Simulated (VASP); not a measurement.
# ReP2 (P6/mmm) in VASP: single point with PBE

Aim: the single point of ReP2 with PBE.

Everything below comes from runs of VASP 6.6.1. Logs are shortened: lines on timing, memory, paths and dates and some standing lists are left out, and cuts for length are marked.

### Step 1. The cell of the first run

Symmetry: P6/mmm, No. 191, hexagonal system. The conventional cell has a = 2.670 Å, b = 2.670 Å, c = 7.316 Å, α = 90.00°, β = 90.00°, γ = 120.00°. Re (site symmetry 6/mmm) has 2 P at 2.49 Å and 6 Re at 2.67 Å within 3.3 Å. P (site symmetry 6mm) has 7 P at 2.33 to 2.67 Å and 1 Re at 2.49 Å within 3.1 Å.

The cell was generated, and may not be a known phase.

### Step 2. Single point, PBE, collinear spin

INCAR

```
SYSTEM = ReP2
ALGO = Normal
EDIFF = 1E-6
ENCUT = 600
GGA = PE
GGA_COMPAT = .FALSE.
ISIF = 2
ISMEAR = 0
ISPIN = 2
LASPH = .TRUE.
LCHARG = .FALSE.
LMAXMIX = 4
LORBIT = 11
LREAL = .FALSE.
LWAVE = .FALSE.
MAGMOM = 1 0 0
NBANDS = 20
NELM = 200
PREC = Accurate
SIGMA = 0.1
```

KPOINTS

```
k-points
0
G
  6 6 4
  0 0 0
```

POSCAR

```
ReP2
1.0
    2.6704879662      0.0000000000      0.0000000000
   -1.3352439831      2.3127104192      0.0000000000
    0.0000000000      0.0000000000      7.3162295040
Re P
1 2
Direct
    0.0000000000      0.0000000000      0.5000000000
    0.0000000000      0.0000000000      0.1593535265
    0.0000000000      0.0000000000      0.8406464735
```

Potentials or basis: VASP PAW PBE potentials, release 64 (Re, P).

Launch:

```bash
cat potpaw_PBE.64/Re/POTCAR potpaw_PBE.64/P/POTCAR > POTCAR
mpirun -np 1 vasp_std > vasp.out
```

OUTCAR:

```text
SYSTEM = ReP2
   EDIFF = 1E-6
   ENCUT = 600
   GGA = PE
   ISIF = 2
   ISMEAR = 0
   ISPIN = 2
   LASPH = .TRUE.
   LORBIT = 11
   LREAL = .FALSE.
   NELM = 200
   PREC = Accurate

 ion  position               nearest neighbor table
   1  0.000  0.000  0.500-   2 2.49   3 2.49
   2  0.000  0.000  0.159-   3 2.33   1 2.49
   3  0.000  0.000  0.841-   2 2.33   1 2.49

  LATTYP: Found a hexagonal cell.
 ALAT       =     2.6704879662
 C/A-ratio  =     2.7396601657

  Lattice vectors:

 A1 = (   2.6704879662,   0.0000000000,   0.0000000000)
 A2 = (  -1.3352439831,   2.3127104192,   0.0000000000)
 A3 = (   0.0000000000,   0.0000000000,   7.3162295040)

Analysis of symmetry for initial positions (statically):
=====================================================================
 Subroutine PRICEL returns:
 Original cell was already a primitive cell.

 Routine SETGRP: Setting up the symmetry group for a
 hexagonal supercell.

 Subroutine GETGRP returns: Found 24 space group operations
 (whereof 24 operations were pure point group operations)
 out of a pool of 24 trial point group operations.

The static configuration has the point symmetry D_6h.

Analysis of symmetry for dynamics (positions and initial velocities):
=====================================================================
 Subroutine PRICEL returns:
 Original cell was already a primitive cell.

 Routine SETGRP: Setting up the symmetry group for a
 hexagonal supercell.

 Subroutine GETGRP returns: Found 24 space group operations
 (whereof 24 operations were pure point group operations)
 out of a pool of 24 trial point group operations.

The dynamic configuration has the point symmetry D_6h.

Analysis of structural, dynamic, and magnetic symmetry:
=====================================================================
 Subroutine PRICEL returns:
 Original cell was already a primitive cell.

 Routine SETGRP: Setting up the symmetry group for a
 hexagonal supercell.

 Subroutine GETGRP returns: Found 24 space group operations
 (whereof 24 operations were pure point group operations)
 out of a pool of 24 trial point group operations.

The overall configuration has the point symmetry D_6h.

 Subroutine INISYM returns: Found 24 space group operations
 (whereof 24 operations are pure point group operations),
 and found     1 'primitive' translations

----------------------------------------------------------------------------------------

                                     Primitive cell

  volume of cell :      45.1855

  direct lattice vectors                    reciprocal lattice vectors
     2.670487966  0.000000000  0.000000000     0.374463399  0.216196544  0.000000000
    -1.335243983  2.312710419  0.000000000     0.000000000  0.432393088  0.000000000
     0.000000000  0.000000000  7.316229504     0.000000000  0.000000000  0.136682426

  length of vectors
     2.670487966  2.670487966  7.316229504     0.432393088  0.432393088  0.136682426

  position of ions in fractional coordinates (direct lattice)
     0.000000000  0.000000000  0.500000000
     0.000000000  0.000000000  0.159353526
     0.000000000  0.000000000  0.840646474

  ion indices of the primitive-cell ions
   primitive index   ion index
                 1           1
                 2           2
                 3           3

----------------------------------------------------------------------------------------

 KPOINTS: k-points

Automatic generation of k-mesh.
 Grid dimensions read from file:
 generate k-points for:    6    6    4

 Generating k-lattice:

  Cartesian coordinates                     Fractional coordinates (reciprocal lattice)
     0.062410566  0.036032757  0.000000000     0.166666667 -0.000000000  0.000000000
     0.000000000  0.072065515  0.000000000     0.000000000  0.166666667  0.000000000
     0.000000000  0.000000000  0.034170607     0.000000000  0.000000000  0.250000000

  Length of vectors
     0.072065515  0.072065515  0.034170607

  Shift w.r.t. Gamma in fractional coordinates (k-lattice)
     0.000000000  0.000000000  0.000000000

 Subroutine IBZKPT returns following result:
 ===========================================

 Found     21 irreducible k-points:

 Following reciprocal coordinates:
            Coordinates               Weight
  0.000000  0.000000  0.000000      1.000000
  0.166667 -0.000000  0.000000      6.000000
  0.333333  0.000000  0.000000      6.000000
  0.500000  0.000000  0.000000      3.000000
  0.166667  0.166667  0.000000      6.000000
  0.333333  0.166667  0.000000     12.000000
[... 13 lines left out ...]
  0.333333  0.166667  0.500000     12.000000
  0.333333  0.333333  0.500000      2.000000
   k-points           NKPTS =     21   k-points in BZ     NKDIM =     21   number of bands    NBANDS=     20
   number of dos      NEDOS =    301   number of ions     NIONS =      3
   total plane-waves  NPLWV =  34560
   dimension x,y,z NGX =    24 NGY =   24 NGZ =   60
   dimension x,y,z NGXF=    48 NGYF=   48 NGZF=  120
   ions per type =               1   2
   NGX,Y,Z   is equivalent  to a cutoff of  14.94, 14.94, 13.63 a.u.
   NGXF,Y,Z  is equivalent  to a cutoff of  29.88, 29.88, 27.27 a.u.
 SYSTEM =  ReP2
   PREC   = accura    normal or accurate (medium, high low for compatibility)
   ISTART =      0    job   : 0-new  1-cont  2-samecut
   ICHARG =      2    charge: 1-file 2-atom 10-const
   ISPIN  =      2    spin polarized calculation?
   LNONCOLLINEAR =      F non collinear calculations
   LSORBIT =      F    spin-orbit coupling
   LASPH  =      T    aspherical Exc in radial PAW
   ENCUT  =  600.0 eV  44.10 Ry    6.64 a.u.   5.33  5.33 14.61*2*pi/ulx,y,z
   NELM   =    200;   NELMIN=  2; NELMDL= -5     # of ELM steps
   EDIFF  = 0.1E-05   stopping-criterion for ELM
   LREAL  =      F    real-space projection
   EDIFFG = 0.1E-04   stopping-criterion for IOM
   NSW    =      0    number of steps for IOM
   IBRION =     -1    ionic relax: 0-MD 1-quasi-New 2-CG
   NFREE  =      0    steps in history (QN), initial steepest desc. (CG)
   ISIF   =      2    stress and relaxation
   ISYM   =      2    0-nonsym 1-usesym 2-fastsym
   POTIM  = 0.5000    time-step for ionic-motion
   TEBEG  =    0.0;   TEEND  =   0.0 temperature during run
   PSTRESS=    0.0 pullay stress
   NELECT =      17.0000    total number of electrons
   NUPDOWN=      -1.0000    fix difference up-down
   EMIN   =  10.00;   EMAX   =-10.00  energy-range for DOS
   EFERMI =   0.00;   METHOD = LEGACY
   ISMEAR =     0;   SIGMA  =   0.10  broadening in eV -4-tet -1-fermi 0-gaus
   EFERMI_NEDOS =   21; number of points for ismear=-14 and -15
   IALGO  =     38    algorithm
   IMIX   =      4    mixing-type and parameters
     AMIX     =   0.40;   BMIX     =  1.00
     AMIX_MAG =   1.60;   BMIX_MAG =  1.00
  volume/ion in A,a.u.               =      15.06       101.64
  Fermi-wavevector in a.u.,A,eV,Ry     =   1.181838  2.233351 19.003826  1.396742
  Thomas-Fermi vector in A             =   2.318104
   LORBIT       =     11    0 simple, 1 ext, 2 COOP (PROOUT), +10 PAW based schemes
   GGA     = PE    functional components
   LHFCALC =     F    Hartree Fock is set to
   AEXX    =    0.0000 exact exchange contribution
   IVDW    =     0    specifies the selected vdW correction
   LEPSILON=     F    determine dielectric tensor
   LRPA    =     F    only Hartree local field effects (RPA)
 spin polarized calculation
 Gauss-broadening in eV      SIGMA  =   0.10
  energy-cutoff  :      600.00
  volume of cell :       45.19
 maximum number of plane-waves:      1530
 NGX is ok and might be reduce to    24

 number of electron      17.0000001 magnetization       0.1792945

 Free energy of the ion-electron system (eV)
  ---------------------------------------------------
  ext. energy  EPLUGINS =         0.00000000
  ---------------------------------------------------
  free energy    TOTEN  =       -21.34765359 eV

  energy without entropy =      -21.33278012  energy(sigma->0) =      -21.34021686

 E-fermi :   8.6263     XC(G=0): -12.0287

 val. band max:        8.6224552176   @ k =   0.3333   0.1667   0.5000
 cond. band min:       8.6701280076   @ k =   0.1667  -0.0000   0.5000
 fundamental gap:      0.0476727900
 Fermi energy:         8.6263484990

 spin component 1

 k-point     1 :       0.0000    0.0000    0.0000
  band No.  band energies     occupation
      1      -7.0496      1.00000
      2      -4.4216      1.00000
      3      -0.1843      1.00000
      4       2.4953      1.00000
      5       7.0744      1.00000
      6       7.4831      1.00000
[... 12 lines left out ...]
     19      21.8337      0.00000
     20      21.8337      0.00000
[... 438 lines left out ...]
 k-point    21 :       0.3333    0.3333    0.5000
  band No.  band energies     occupation
      1      -0.6956      1.00000
      2       1.3349      1.00000
      3       2.9444      1.00000
      4       2.9444      1.00000
      5       4.8037      1.00000
      6       4.8037      1.00000
[... 12 lines left out ...]
     19      21.7989      0.00000
     20      24.9265      0.00000
 Fermi energy:         8.6263484990

 spin component 2

 k-point     1 :       0.0000    0.0000    0.0000
  band No.  band energies     occupation
      1      -7.0490      1.00000
      2      -4.4213      1.00000
      3      -0.1475      1.00000
      4       2.5923      1.00000
      5       7.0823      1.00000
      6       7.6461      1.00000
[... 12 lines left out ...]
     19      21.8365      0.00000
     20      21.8365      0.00000
[... 438 lines left out ...]
 k-point    21 :       0.3333    0.3333    0.5000
  band No.  band energies     occupation
      1      -0.6967      1.00000
      2       1.3412      1.00000
      3       2.9531      1.00000
      4       2.9531      1.00000
      5       4.8228      1.00000
      6       4.8228      1.00000
[... 12 lines left out ...]
     19      21.8084      0.00000
     20      25.0037      0.00000

------------------------ aborting loop because EDIFF is reached ----------------------------------------

  FORCE on cell =-STRESS in cart. coord.  units (eV):
  Direction    XX          YY          ZZ          XY          YZ          ZX
  --------------------------------------------------------------------------------------
  -------------------------------------------------------------------------------------
  Total       -0.1110871     -0.1110871     -0.0405092      0.0000000     -0.0000000      0.0000000
  in kB       -3.9388991     -3.9388991     -1.4363641      0.0000000     -0.0000000      0.0000000
  external PRESSURE =      -3.1047208 kB  Pullay stress =       0.0000000 kB

 VOLUME and BASIS-vectors are now :
 -----------------------------------------------------------------------------
  energy-cutoff  :      600.00
  volume of cell :       45.19
      direct lattice vectors                 reciprocal lattice vectors
     2.670487966  0.000000000  0.000000000     0.374463399  0.216196544  0.000000000
    -1.335243983  2.312710419  0.000000000     0.000000000  0.432393088  0.000000000
     0.000000000  0.000000000  7.316229504     0.000000000  0.000000000  0.136682426

 POSITION                                       TOTAL-FORCE (eV/Angst)
 -----------------------------------------------------------------------------------
      0.00000      0.00000      3.65811         0.000000      0.000000      0.000000
      0.00000      0.00000      1.16587         0.000000     -0.000000     -0.029249
      0.00000      0.00000      6.15036        -0.000000      0.000000      0.029249
 -----------------------------------------------------------------------------------
    total drift:                                0.000000      0.000000      0.000000

  FREE ENERGIE OF THE ION-ELECTRON SYSTEM (eV)
  ---------------------------------------------------
  free  energy   TOTEN  =       -21.3476535918 eV

  energy  without entropy=      -21.3327801248  energy(sigma->0) =      -21.34021686

 total charge

# of ion       s       p       d       tot
------------------------------------------
    1        0.653   0.627   4.776   6.055
    2        1.098   1.260   0.000   2.358
    3        1.098   1.260   0.000   2.358
--------------------------------------------------
tot          2.848   3.148   4.776  10.772

 magnetization (x)

# of ion       s       p       d       tot
------------------------------------------
    1        0.002   0.011   0.163   0.176
    2        0.000   0.000   0.000   0.000
    3        0.000   0.000   0.000   0.000
--------------------------------------------------
tot          0.002   0.011   0.163   0.176
```

Wall time 56 s (1 thread of Intel Xeon (Emerald Rapids), shared host); peak memory 0.22 GiB.

Results:

```
Free energy                                           : -21.3477 eV
Pressure                                              : -0.3 GPa
Largest force                                         : 0.029 eV/Å
Net moment                                            : 0.18 μB per cell
Site moments                                          : Re +0.18; P +0.00 μB
Valence electrons inside the program's atomic spheres : Re 6.05; P 2.36
```

Forces in eV/Å, atoms in the order of the input:
```
Re   0.000  0.000  0.000
P    0.000  0.000 -0.029
P    0.000  0.000  0.029
```

Levels at points of the mesh, in eV from the Fermi level:
Spin up:
| k point | band 6 | band 7 | band 8 | band 9 | band 10 | band 11 |
| --- | --- | --- | --- | --- | --- | --- |
| (0.00, 0.00, 0.00) | -1.14 | -1.14 | 1.45 | 1.89 | 1.89 | 5.88 |
| (0.50, 0.00, 0.00) | -4.42 | -2.41 | 0.44 | 1.06 | 2.20 | 3.13 |
| (0.00, 0.00, 0.50) | -1.14 | -1.14 | 1.88 | 1.88 | 4.96 | 6.16 |
| (0.50, 0.00, 0.50) | -3.61 | -2.70 | -0.74 | 0.33 | 2.80 | 2.81 |
Spin down:
| k point | band 6 | band 7 | band 8 | band 9 | band 10 | band 11 |
| --- | --- | --- | --- | --- | --- | --- |
| (0.00, 0.00, 0.00) | -0.98 | -0.98 | 1.48 | 1.98 | 1.98 | 5.89 |
| (0.50, 0.00, 0.00) | -4.38 | -2.35 | 0.52 | 1.09 | 2.20 | 3.14 |
| (0.00, 0.00, 0.50) | -0.98 | -0.98 | 1.97 | 1.97 | 4.98 | 6.17 |
| (0.50, 0.00, 0.50) | -3.54 | -2.70 | -0.71 | 0.40 | 2.82 | 2.87 |

Caveat: the k points lie up to 0.45 Å⁻¹ apart; a moment this small can come from the mesh or the smearing; spin-orbit coupling is left out, which moves the levels of the heavy elements.
